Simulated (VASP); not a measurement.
# MgO in VASP: further runs

MgO is run at these levels: LDA; tasks: single point.

All numbers are computed with VASP 6.6.1; they aren't measurements. Logs are shortened: lines on timing, memory, paths and dates and some standing lists are left out, and cuts for length are marked.

## Step 1: The cell of the first run

The cell holds a slab with vacuum, 2 atoms: a = 3.082 Å, b = 3.082 Å, c = 28.000 Å, α = 90.00°, β = 90.00°, γ = 120.00°.

## Step 2: Single point, LDA

INCAR

```
SYSTEM = MgO
ALGO = Normal
DIPOL = 0.5 0.5 0.500
EDIFF = 1E-6
ENCUT = 520
GGA_COMPAT = .False.
IDIPOL = 3
ISIF = 2
ISMEAR = 0
LASPH = .True.
LCHARG = .False.
LDIPOL = .True.
LREAL = .False.
LWAVE = .False.
NBANDS = 11
NELM = 120
NELMDL = -8
PREC = Accurate
SIGMA = 0.02
```

KPOINTS

```
k-points
0
Gamma
  9 9 1
  0 0 0
```

POSCAR

```
MgO
1.0
    3.0820000000      0.0000000000      0.0000000000
   -1.5410000000      2.6690902944      0.0000000000
    0.0000000000      0.0000000000     28.0000000000
Mg O
1 1
Direct
    0.3333333333      0.6666666667      0.5178571429
    0.6666666667      0.3333333333      0.4821428571
```

Potentials or basis: VASP PAW LDA potentials, release 64 (Mg, O).

Launch:

```
$ cat potpaw_LDA.64/Mg/POTCAR potpaw_LDA.64/O/POTCAR > POTCAR
$ mpirun -np 1 vasp_std > vasp.out
```

OUTCAR:

```text
SYSTEM = MgO
   EDIFF = 1E-6
   ENCUT = 520
   ISIF = 2
   ISMEAR = 0
   LASPH = .True.
   LREAL = .False.
   NELM = 120
   NELMDL = -8
   PREC = Accurate

 ion  position               nearest neighbor table
   1  0.333  0.667  0.518-   2 2.04   2 2.04   2 2.04
   2  0.667  0.333  0.482-   1 2.04   1 2.04   1 2.04

  LATTYP: Found a hexagonal cell.
 ALAT       =     3.0820000000
 C/A-ratio  =     9.0850097339

  Lattice vectors:

 A1 = (   3.0820000000,   0.0000000000,   0.0000000000)
 A2 = (  -1.5410000000,   2.6690902944,   0.0000000000)
 A3 = (   0.0000000000,   0.0000000000,  28.0000000000)

Analysis of symmetry for initial positions (statically):
=====================================================================
 Subroutine PRICEL returns:
 Original cell was already a primitive cell.

 Routine SETGRP: Setting up the symmetry group for a
 hexagonal supercell.

 Subroutine GETGRP returns: Found  6 space group operations
 (whereof  6 operations were pure point group operations)
 out of a pool of 24 trial point group operations.

The static configuration has the point symmetry C_3v.

Analysis of symmetry for dynamics (positions and initial velocities):
=====================================================================
 Subroutine PRICEL returns:
 Original cell was already a primitive cell.

 Routine SETGRP: Setting up the symmetry group for a
 hexagonal supercell.

 Subroutine GETGRP returns: Found  6 space group operations
 (whereof  6 operations were pure point group operations)
 out of a pool of 24 trial point group operations.

The dynamic configuration has the point symmetry C_3v.

 Subroutine INISYM returns: Found  6 space group operations
 (whereof  6 operations are pure point group operations),
 and found     1 'primitive' translations

----------------------------------------------------------------------------------------

                                     Primitive cell

  volume of cell :     230.3318

  direct lattice vectors                    reciprocal lattice vectors
     3.082000000  0.000000000  0.000000000     0.324464633  0.187329743  0.000000000
    -1.541000000  2.669090294  0.000000000     0.000000000  0.374659487  0.000000000
     0.000000000  0.000000000 28.000000000     0.000000000  0.000000000  0.035714286

  length of vectors
     3.082000000  3.082000000 28.000000000     0.374659487  0.374659487  0.035714286

  position of ions in fractional coordinates (direct lattice)
     0.333333333  0.666666667  0.517857143
     0.666666667  0.333333333  0.482142857

  ion indices of the primitive-cell ions
   primitive index   ion index
                 1           1
                 2           2

----------------------------------------------------------------------------------------

 KPOINTS: k-points

Automatic generation of k-mesh.
 Grid dimensions read from file:
 generate k-points for:    9    9    1

 Generating k-lattice:

  Cartesian coordinates                     Fractional coordinates (reciprocal lattice)
     0.036051626  0.020814416  0.000000000     0.111111111  0.000000000  0.000000000
     0.000000000  0.041628832  0.000000000     0.000000000  0.111111111  0.000000000
     0.000000000  0.000000000  0.035714286     0.000000000  0.000000000  1.000000000

  Length of vectors
     0.041628832  0.041628832  0.035714286

  Shift w.r.t. Gamma in fractional coordinates (k-lattice)
     0.000000000  0.000000000  0.000000000

 Subroutine IBZKPT returns following result:
 ===========================================

 Found     12 irreducible k-points:

 Following reciprocal coordinates:
            Coordinates               Weight
  0.000000  0.000000  0.000000      1.000000
  0.111111  0.000000  0.000000      6.000000
  0.222222 -0.000000  0.000000      6.000000
  0.333333  0.000000  0.000000      6.000000
  0.444444 -0.000000  0.000000      6.000000
  0.111111  0.111111  0.000000      6.000000
  0.222222  0.111111  0.000000     12.000000
  0.333333  0.111111  0.000000     12.000000
  0.444444  0.111111  0.000000      6.000000
  0.222222  0.222222  0.000000      6.000000
  0.333333  0.222222  0.000000     12.000000
  0.333333  0.333333  0.000000      2.000000
   k-points           NKPTS =     12   k-points in BZ     NKDIM =     12   number of bands    NBANDS=     11
   number of dos      NEDOS =    301   number of ions     NIONS =      2
   total plane-waves  NPLWV = 120960
   dimension x,y,z NGX =    24 NGY =   24 NGZ =  210
   dimension x,y,z NGXF=    48 NGYF=   48 NGZF=  420
   ions per type =               1   1
   NGX,Y,Z   is equivalent  to a cutoff of  12.95, 12.95, 12.47 a.u.
   NGXF,Y,Z  is equivalent  to a cutoff of  25.89, 25.89, 24.94 a.u.
 SYSTEM =  MgO
   PREC   = accura    normal or accurate (medium, high low for compatibility)
   ISTART =      0    job   : 0-new  1-cont  2-samecut
   ICHARG =      2    charge: 1-file 2-atom 10-const
   ISPIN  =      1    spin polarized calculation?
   LNONCOLLINEAR =      F non collinear calculations
   LSORBIT =      F    spin-orbit coupling
   LASPH  =      T    aspherical Exc in radial PAW
   ENCUT  =  520.0 eV  38.22 Ry    6.18 a.u.   5.73  5.73 52.06*2*pi/ulx,y,z
   NELM   =    120;   NELMIN=  2; NELMDL= -8     # of ELM steps
   EDIFF  = 0.1E-05   stopping-criterion for ELM
   LREAL  =      F    real-space projection
   EDIFFG = 0.1E-04   stopping-criterion for IOM
   NSW    =      0    number of steps for IOM
   IBRION =     -1    ionic relax: 0-MD 1-quasi-New 2-CG
   NFREE  =      0    steps in history (QN), initial steepest desc. (CG)
   ISIF   =      2    stress and relaxation
   ISYM   =      2    0-nonsym 1-usesym 2-fastsym
   POTIM  = 0.5000    time-step for ionic-motion
   TEBEG  =    0.0;   TEEND  =   0.0 temperature during run
   PSTRESS=    0.0 pullay stress
   NELECT =       8.0000    total number of electrons
   NUPDOWN=      -1.0000    fix difference up-down
   EMIN   =  10.00;   EMAX   =-10.00  energy-range for DOS
   EFERMI =   0.00;   METHOD = LEGACY
   ISMEAR =     0;   SIGMA  =   0.02  broadening in eV -4-tet -1-fermi 0-gaus
   EFERMI_NEDOS =   21; number of points for ismear=-14 and -15
   IALGO  =     38    algorithm
   IMIX   =      4    mixing-type and parameters
     AMIX     =   0.40;   BMIX     =  1.00
     AMIX_MAG =   1.60;   BMIX_MAG =  1.00
  volume/ion in A,a.u.               =     115.17       777.18
  Fermi-wavevector in a.u.,A,eV,Ry     =   0.534138  1.009375  3.881789  0.285303
  Thomas-Fermi vector in A             =   1.558406
   LORBIT       =      0    0 simple, 1 ext, 2 COOP (PROOUT), +10 PAW based schemes
   GGA     = CA    functional components
   LHFCALC =     F    Hartree Fock is set to
   AEXX    =    0.0000 exact exchange contribution
   IVDW    =     0    specifies the selected vdW correction
   LEPSILON=     F    determine dielectric tensor
   LRPA    =     F    only Hartree local field effects (RPA)
 non-spin polarized calculation
 Gauss-broadening in eV      SIGMA  =   0.02
  energy-cutoff  :      520.00
  volume of cell :      230.33
 maximum number of plane-waves:      6230
 NGX is ok and might be reduce to    24
   NGX = 11   NGY = 11   NGZ =105

 number of electron       8.0000003 magnetization

 dipolmoment           0.000000      0.000000     -0.286015 electrons x Angstroem

 Free energy of the ion-electron system (eV)
  ---------------------------------------------------
  ext. energy  EPLUGINS =         0.00000000
  ---------------------------------------------------
  free energy    TOTEN  =        -9.60084350 eV

  energy without entropy =       -9.60041299  energy(sigma->0) =       -9.60062824

 E-fermi :  -5.0909     XC(G=0):  -1.6903

 val. band max:       -5.1449065092   @ k =   0.1111   0.0000   0.0000
 cond. band min:      -5.0872004982   @ k =   0.0000   0.0000   0.0000
 fundamental gap:      0.0577060110
 Fermi energy:        -5.0909287153

 k-point     1 :       0.0000    0.0000    0.0000
  band No.  band energies     occupation
      1     -20.8022      2.00000
      2      -8.4712      2.00000
      3      -5.3093      2.00000
      4      -5.0872      0.79207
      5      -5.0872      0.79205
      6      -2.6131      0.00000
      7      -1.9218      0.00000
      8      -0.9399      0.00000
      9       0.3625      0.00000
     10       1.7954      0.00000
     11       3.0756      0.00000

 k-point     2 :       0.1111    0.0000    0.0000
  band No.  band energies     occupation
      1     -20.7395      2.00000
      2      -8.2983      2.00000
      3      -5.5503      2.00000
      4      -5.1449      1.99986
      5      -5.0653      0.06945
      6      -2.3513      0.00000
      7      -1.6595      0.00000
      8      -0.6728      0.00000
      9       0.6398      0.00000
     10       2.0985      0.00000
     11       3.3696      0.00000

 k-point     3 :       0.2222   -0.0000    0.0000
  band No.  band energies     occupation
      1     -20.5759      2.00000
      2      -7.8468      2.00000
      3      -6.2743      2.00000
      4      -5.2868      2.00000
      5      -4.6633      0.00000
      6      -1.5944      0.00000
      7      -0.8866      0.00000
      8       0.0979      0.00000
      9       1.4148      0.00000
     10       2.8735      0.00000
     11       4.0784      0.00000
[... 99 lines left out ...]
 k-point    11 :       0.3333    0.2222    0.0000
  band No.  band energies     occupation
      1     -20.1921      2.00000
      2      -7.4185      2.00000
      3      -6.3604      2.00000
      4      -6.2450      2.00000
      5      -2.1449      0.00000
      6      -0.2013      0.00000
      7       1.7603      0.00000
      8       2.2747      0.00000
      9       2.9868      0.00000
     10       3.9139      0.00000
     11       4.4376      0.00000

 k-point    12 :       0.3333    0.3333    0.0000
  band No.  band energies     occupation
      1     -20.1571      2.00000
      2      -7.0696      2.00000
      3      -6.8673      2.00000
      4      -6.1909      2.00000
      5      -0.8992      0.00000
      6      -0.4989      0.00000
      7       0.2646      0.00000
      8       3.8797      0.00000
      9       4.3056      0.00000
     10       4.3070      0.00000
     11       4.9474      0.00000

------------------------ aborting loop because EDIFF is reached ----------------------------------------

 vacuum level on the upper side and lower side of the slab       (xc-potential included)        -3.094         3.078

  FORCE on cell =-STRESS in cart. coord.  units (eV):
  Direction    XX          YY          ZZ          XY          YZ          ZX
  --------------------------------------------------------------------------------------
  -------------------------------------------------------------------------------------
  Total       -0.0428126     -0.0428126     -4.5964416      0.0000000     -0.0000000      0.0000000
  in kB       -0.2978026     -0.2978026    -31.9726325      0.0000000     -0.0000000      0.0000000
  external PRESSURE =     -10.8560792 kB  Pullay stress =       0.0000000 kB

 VOLUME and BASIS-vectors are now :
 -----------------------------------------------------------------------------
  energy-cutoff  :      520.00
  volume of cell :      230.33
      direct lattice vectors                 reciprocal lattice vectors
     3.082000000  0.000000000  0.000000000     0.324464633  0.187329743  0.000000000
    -1.541000000  2.669090294  0.000000000     0.000000000  0.374659487  0.000000000
     0.000000000  0.000000000 28.000000000     0.000000000  0.000000000  0.035714286

 POSITION                                       TOTAL-FORCE (eV/Angst)
 -----------------------------------------------------------------------------------
     -0.00000      1.77939     14.50000         0.000000     -0.000000     -4.607360
      1.54100      0.88970     13.50000        -0.000000      0.000000      4.607360
 -----------------------------------------------------------------------------------
    total drift:                               -0.000000      0.000000      0.000079

  FREE ENERGIE OF THE ION-ELECTRON SYSTEM (eV)
  ---------------------------------------------------
  free  energy   TOTEN  =        -9.6008435000 eV

  energy  without entropy=       -9.6004129860  energy(sigma->0) =       -9.60062824

 vacuum level on the upper side and lower side of the slab        -2.347         3.945
```

Wall time 41 s (1 thread of Intel Xeon 8481C, shared host); peak memory 0.26 GiB.

What came out:

| Quantity | Value |
| --- | --- |
| Free energy | -9.6008 eV |
| Largest force | 4.607 eV/Å |
| Band gap on the k mesh | zero (filled and empty bands touch) |

Forces in eV/Å, atoms in the order of the input:
```
Mg   0.000  0.000 -4.607
O    0.000  0.000  4.607
```

## Step 3: Single point, LDA

This run uses another cell than the first one.

INCAR is that of step 2.

KPOINTS is that of step 2.

POSCAR

```
MgO
1.0
    3.2490000000      0.0000000000      0.0000000000
   -1.6245000000      2.8137165369      0.0000000000
    0.0000000000      0.0000000000     28.0000000000
Mg O
1 1
Direct
    0.3333333333      0.6666666667      0.5178571429
    0.6666666667      0.3333333333      0.4821428571
```

Potentials or basis: VASP PAW LDA potentials, release 64 (Mg, O).

Launch:

```
$ cat potpaw_LDA.64/Mg/POTCAR potpaw_LDA.64/O/POTCAR > POTCAR
$ mpirun -np 1 vasp_std > vasp.out
```

Wall time 34 s (1 thread of Intel Xeon 8481C, shared host); peak memory 0.27 GiB.

The run converged. Its results:

| Property | Result |
| --- | --- |
| Free energy | -9.4950 eV |
| Largest force | 4.851 eV/Å |
| Band gap on the k mesh | 0.04 eV |

Forces on the atoms (eV/Å):
```
Mg   0.000  0.000 -4.851
O    0.000  0.000  4.851
```

Levels at points of the mesh, in eV from the valence-band top:
| k point | band 1 | band 2 | band 3 | band 4 | band 5 | band 6 | band 7 | band 8 |
| --- | --- | --- | --- | --- | --- | --- | --- | --- |
| (0.00, 0.00, 0.00) | -15.31 | -2.96 | 0.00 | 0.00 | 0.04 | 2.55 | 3.17 | 4.14 |

Caveat: semilocal functionals underestimate gaps, and a narrow one can read as zero.

## Step 4: Single point, LDA

Changes to INCAR since step 3:

```diff
@@ -5,2 +5,3 @@
 ENCUT = 520
+GGA = CA
 GGA_COMPAT = .False.
```

KPOINTS is that of step 3.

POSCAR

```
MgO
1.0
    3.0820000000      0.0000000000      0.0000000000
   -1.5410000000      2.6690902944      0.0000000000
    0.0000000000      0.0000000000     28.0000000000
Mg O
1 1
Direct
    0.3333333333      0.6666666667      0.5076607143
    0.6666666667      0.3333333333      0.4923392857
```

Launch:

```
$ cat potpaw_LDA.64/Mg/POTCAR potpaw_LDA.64/O/POTCAR > POTCAR
$ mpirun -np 1 vasp_std > vasp.out
```

Wall time 31 s (1 thread of Intel Xeon 8481C, shared host); peak memory 0.26 GiB.

It converged, with:

```yaml
Free_energy: -11.4563 eV
Largest_force: 1.732 eV/Å
Band_gap_on_the_k_mesh: 2.13 eV
```

Forces on the atoms (eV/Å):
```
Mg   0.000  0.000 -1.732
O    0.000  0.000  1.732
```

Levels at points of the mesh, in eV from the valence-band top:
```
           k point  band 1  band 2  band 3  band 4  band 5  band 6  band 7  band 8  band 9
(0.00, 0.00, 0.00)  -15.28   -1.58    0.00    0.00    2.13    4.17    4.72    5.69    6.85
```

## Step 5: Overview

| cell | gap on the mesh (eV) | largest force (eV/Å) |
| --- | --- | --- |
| a = 3.082, b = 3.082, c = 28.000 Å, angles 90.0, 90.0, 120.0°, 2 atoms, atomic positions A | none | 4.61 |
| a = 3.249, b = 3.249, c = 28.000 Å, angles 90.0, 90.0, 120.0°, 2 atoms, atomic positions A | 0.04 | 4.85 |
| a = 3.082, b = 3.082, c = 28.000 Å, angles 90.0, 90.0, 120.0°, 2 atoms, atomic positions B | 2.13 | 1.73 |

Alike in all rows: task single point; level LDA; potentials or basis VASP PAW LDA potentials, release 64 (Mg, O); no spin polarisation; k mesh 9 × 9 × 1; cutoff (eV) 520; smearing gaussian 0.02 eV.

Caveats: semilocal functionals underestimate gaps, and a narrow one can read as zero (at least some runs).

Total energies depend on the potentials used, so only differences within one code and one set of settings carry meaning.

The gap in the log of VASP goes by the Fermi energy; the results here count the filled bands.